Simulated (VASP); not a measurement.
Write the native input for VASP 6.6.1 that does the following.

| Quantity | Value |
| --- | --- |
| Task | single point |
| Functional | LDA |
| Potentials or basis | VASP PAW LDA potentials, release 64 (Cd, Te) |
| Cutoff | 520 eV |
| k mesh | 6 × 6 × 4 |
| Occupations | fermi-dirac, width 0.02 eV |
| Spin | no spin polarisation |
| Dipole correction | no |
| Further INCAR settings | ALGO = Normal; EDIFF = 1e-06; NBANDS = 26 |

The structure of CdTe lies in POSCAR:

```
CdTe
1.0
    4.8122005395      0.0000000000      0.0000000000
   -2.4061002697      4.1674879154      0.0000000000
    0.0000000000      0.0000000000      6.3047860196
Cd Te
2 2
Direct
    0.3333333333      0.6666666667      0.2500000000
    0.6666666667      0.3333333333      0.7500000000
    0.6666666667      0.3333333333      0.2500000000
    0.3333333333      0.6666666667      0.7500000000
```

One way to write it, as run:

INCAR

```
SYSTEM = CdTe
PREC = Accurate
ENCUT = 520
EDIFF = 1E-6
ISMEAR = -1
SIGMA = 0.02
LREAL = .FALSE.
LASPH = .TRUE.
NELM = 100
ALGO = Normal
ISIF = 2
LWAVE = .FALSE.
LCHARG = .TRUE.
GGA = CA
LELF = .TRUE.
LVHAR = .TRUE.
NBANDS = 26
```

KPOINTS

```
Automatic mesh
0
G
  6 6 4
  0 0 0
```

Potentials or basis: VASP PAW LDA potentials, release 64 (Cd, Te).

The run is started by

```sh
$ cat potpaw_LDA.64/Cd/POTCAR potpaw_LDA.64/Te/POTCAR > POTCAR
$ mpirun -np 1 vasp_std > vasp.out
```

Results of the run:

* Pressure: 0.3 GPa
* Band gap on the k mesh: zero (bands 18 and 19 overlap by 0.31 eV)

Caveat: semilocal functionals underestimate gaps, and a narrow one can read as zero; spin-orbit coupling is left out, which moves the levels of the heavy elements.

Wall time 92 s on 1 thread of Intel Xeon 8259CL (shared host), peak memory 0.23 GiB.
